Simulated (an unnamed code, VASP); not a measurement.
**NbAs: VASP beside the unnamed code**

```xyz
4
Lattice="-1.7259 1.7259 5.8984 1.7259 -1.7259 5.8984 1.7259 1.7259 -5.8984" Properties=species:S:1:pos:R:3 pbc="T T T"
Nb    0.0000    0.0000    8.8476
Nb    0.0000    1.7259    0.0000
As    0.0000    0.0000    1.9583
As    0.0000    1.7259    4.9075
```

Change from the starting cell: zz strain of +1 %, PAW files.

Alike in both runs: task electric field gradients; functional LDA; k mesh 15 × 15 × 15; occupations fermi-dirac, width 0.08 eV; no spin polarisation.

```csv
,VASP,unnamed code
version,VASP 6.6.1,unnamed code
potentials or method,"VASP PAW LDA potentials, release 64 (Nb_sv, As_d)","PAW with the unnamed code's default frozen-core files, scalar-relativistic"
plane-wave cutoff (eV),400,420
valence electrons in the cell,56,56
```

```tsv
	VASP	unnamed code	unnamed code less VASP
rms of the force components (eV/Å)	0.119	0.118	-0.0017
size of Vzz on the site where it differs most (V/Å²)	16.4	18.2	+1.83
```

LDA's correlation is that of Perdew and Zunger in VASP and of Perdew and Wang (1992) in the unnamed code. Atom by atom the forces differ by 0.002 eV/Å (rms over components).

How long it took:

|  | VASP | unnamed code |
| --- | --- | --- |
| wall time | not given | 42 s |
| run on | 1 core | 1 thread |
| processor | Intel Xeon Platinum 8259CL (Skylake/Cascade Lake) | Intel Xeon at 2.7 GHz |
| launch command | `mpirun -np 1 vasp_std > vasp.out` | `dft run input.yaml --threads 1 --pin off --max-ram 4096MiB --backend cpu --events-out ev --progress --plain --runs-dir out` |

Each time is that of a single run on a shared host, so it is rough. A run may also have computed things that aren't shown. The unnamed code was a development build. These times show the scale of the cost.
